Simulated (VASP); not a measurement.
Input of a VASP 6.6.1 run:

Contents of INCAR:

```
ALGO = Normal
EDIFF = 1E-6
ENCUT = 600
GGA = PE
GGA_COMPAT = False
ISIF = 2
ISMEAR = -1
LASPH = True
LCHARG = True
LELF = True
LREAL = False
LVHAR = True
LWAVE = False
NBANDS = 18
NELM = 120
PREC = Accurate
SIGMA = 0.08
```

KPOINTS

```
k-points
0
Gamma
  14 14 14
```

The input POSCAR:

```
Lu
1.0
    2.4201429038      0.0000000000      0.0000000000
    0.0000000000      2.4201429038      0.0000000000
    0.0000000000      0.0000000000      2.4201429038
Lu
1
Direct
    0.0000000000      0.0000000000      0.0000000000
```

Potentials or basis: VASP PAW PBE potentials, release 64 (Lu).

Command:

```console
$ cat potpaw_PBE.64/Lu/POTCAR > POTCAR
$ mpirun -np 1 vasp_std > vasp.out
```

Problem. Estimate the band gap on the k mesh.

Solution. Zero (an odd number of electrons rules out a gap without spin polarisation).

Problem. Estimate the pressure.

Solution. 119.0 GPa.

Caveat: the cell stands under pressure; spin-orbit coupling is left out, which moves the levels of the heavy elements.

Cost: the PBE single point behind this took 52 s on one MPI rank of Intel Xeon 8481C. The host was shared, so the time is rough.
